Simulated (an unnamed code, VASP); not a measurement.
## One calculation of Si, two programs

```xyz
2
Lattice="-2.2359 2.3526 1.2664 2.2359 -2.3526 1.2664 2.2359 2.3526 -1.2664" Properties=species:S:1:pos:R:3 pbc="T T T"
Si    0.0000    1.1763    1.4108
Si    2.2359    1.1763   -0.1444
```

Change from the starting cell: volume scaled by 0.98, crystal datasets.

Alike in both runs: task electric field gradients; functional PBE; k mesh 16 × 16 × 16; occupations fermi-dirac, width 0.05 eV; no spin polarisation.

```csv
,VASP,unnamed code
version,VASP 6.6.1,unnamed code
potentials or method,"VASP PAW PBE potentials, release 64 (Si), cutoff 520 eV","all-electron PAW with datasets made for the crystal, scalar-relativistic"
```

```csv
,VASP,unnamed code,unnamed code less VASP
pressure (GPa),19.3,19.4,+0.07
"traceless stress, the component that is largest in VASP (GPa)",2.08,2.07,-0.005
rms of the force components (eV/Å),0.012,0.013,+0.0019
size of Vzz on the site where it differs most (V/Å²),26.8,26.4,-0.36
```

Atom by atom the forces differ by 0.002 eV/Å (rms over components). The unnamed code ran all-electron here, and VASP with PAW potentials.

How long it took:

|  | VASP | unnamed code |
| --- | --- | --- |
| wall time | not given | 20 s |
| run on | 1 core | 1 thread |
| processor | Intel Xeon 8259CL | Arm Neoverse V1 |
| launch command | `mpirun -np 1 vasp_std > vasp.out` | `dft run input.yaml --threads 1 --pin off --max-ram 3072MiB --backend cpu --events-out ev --progress --plain --runs-dir out` |

Each run was timed once on a host shared with other jobs, which can slow it. A time includes anything else that the run computed. The unnamed code was a development build.
